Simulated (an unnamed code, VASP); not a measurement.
## In4Ru: VASP beside the unnamed code

Contents of INCAR:

```
  PREC = Accurate
  ENCUT = 600
  EDIFF = 1E-6
  ISMEAR = 0
  SIGMA = 0.2
  LREAL = F
  LASPH = T
  NELM = 80
  ALGO = Fast
  ISIF = 3
  LWAVE = F
  LCHARG = F
  GGA = PE
  IBRION = 2
  NSW = 36
  EDIFFG = -0.08
```

File KPOINTS:

```
regular mesh
0
Gamma
  3 3 3
```

The input POSCAR:

```
In4Ru
1.0
    4.8942720400      0.0000000000      0.0000000000
    0.0000000000      4.8942720400      0.0000000000
    0.0000000000      0.0000000000      4.8942720400
In Ru
4 1
Direct
    0.0000000000      0.0000000000      0.0000000000
    0.5000000000      0.5000000000      0.0000000000
    0.5000000000      0.0000000000      0.5000000000
    0.0000000000      0.5000000000      0.5000000000
    0.5000000000      0.5000000000      0.5000000000
```

Input for the unnamed code:

```yaml
crystal:
  lattice:
    - [4.89427204, 0.0, 0.0]
    - [0.0, 4.89427204, 0.0]
    - [0.0, 0.0, 4.89427204]
  atoms:
    - { symbol: In, position: [0.0, 0.0, 0.0] }
    - { symbol: In, position: [0.5, 0.5, 0.0] }
    - { symbol: In, position: [0.5, 0.0, 0.5] }
    - { symbol: In, position: [0.0, 0.5, 0.5] }
    - { symbol: Ru, position: [0.5, 0.5, 0.5] }
basis:
  ecutwfc: 420
kpoints:
  mp_grid: { grid: [3, 3, 3] }
hamiltonian:
  xc: pbe
scf:
  occupations: { method: gaussian, width: 0.2 }
  lower_state_search: "off"
output:
  forces: true
  stress: true
  eigenvalues: true
relax:
  adjacent_minimum: "off"
  f_tol: 0.08
  max_steps: 16
  cell: { stress_tol: 0.8 }
```

Change from the starting cell: species swapped into the Ni4N type (Pm-3m, No. 221).

Alike in both runs: task relaxation of cell and atoms; functional PBE; k mesh 3 × 3 × 3; occupations gaussian, width 0.2 eV; no spin polarisation.

|  | VASP | unnamed code |
| --- | --- | --- |
| version | VASP 6.6.1 | unnamed code |
| potentials or method | VASP PAW PBE potentials, release 64 (In_d, Ru_pv), cutoff 600 eV | scalar-relativistic, plane waves, PAW |
| valence electrons in the cell | 66 | 68 |

|  | VASP | unnamed code | unnamed code less VASP |
| --- | --- | --- | --- |
| gap on the k mesh at the Fermi level, each at its own relaxed structure (eV) | none | none | - |
| relaxed volume (Å³/atom) | 28.06 | 27.77 | -0.296 |
| relaxed cell length with the largest relative difference (Å) | 5.196 | 5.178 | -0.0183 |

A gap of «none» marks a metal or a gap that the smearing closes. VASP's potentials hold 66 valence electrons a cell and the unnamed code's 68, so a difference there can come from the potentials and not from the codes.

The k mesh is coarse, so the values compare programs but aren't converged. Noted on VASP's run: the volume moved by over 15 %.

Cost of the runs:

|  | VASP | unnamed code |
| --- | --- | --- |
| wall time | not given | 5.7 s |
| run on | 1 core | 1 thread |
| processor | AMD EPYC 9R14 (Zen 4) | Intel Xeon Platinum 8488C (Sapphire Rapids) |
| launch command | `mpirun -np 1 vasp_std > vasp.out` | `dft run input.yaml --threads 1 --pin off --max-ram 2560MiB --backend cpu --events-out ev --progress --plain --runs-dir out` |

Each time is that of a single run on a host shared with other jobs, which can slow it. The unnamed code's time covers its whole relaxation, of 4 steps. The unnamed code was a development build.
